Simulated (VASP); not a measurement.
Zn4HS4 (a cell with a defect), 9 atoms in the cell. The cell holds a defect, 9 atoms: a = 3.811 Å, b = 7.622 Å, c = 6.234 Å, α = 90.00°, β = 90.00°, γ = 120.00°. 

- Program: VASP 6.6.1
- Task: single point
- Functional: LDA
- Potentials or basis: VASP PAW LDA potentials, release 64 (Zn, S, H)
- Cutoff: 400 eV
- k mesh: 3 × 2 × 2
- Occupations: gaussian, width 0.1 eV
- Spin: no spin polarisation
- Dipole correction: no
- Further INCAR settings: ALGO = Normal; EDIFF = 1e-06; NBANDS = 46

Potentials or basis: VASP PAW LDA potentials, release 64 (Zn, S, H).

The run is started by

```bash
$ cat potpaw_LDA.64/Zn/POTCAR potpaw_LDA.64/S/POTCAR potpaw_LDA.64/H/POTCAR > POTCAR
$ mpirun -np 1 vasp_std > vasp.out
```

Hardware: 1 thread of Intel Xeon 8481C (shared host).

Task: How long does it take, and how much memory?

Result: Wall time 39 s on 1 thread of Intel Xeon 8481C, on a shared host, peak memory 0.2 GiB. Counts: scf iterations 15, k points 8.
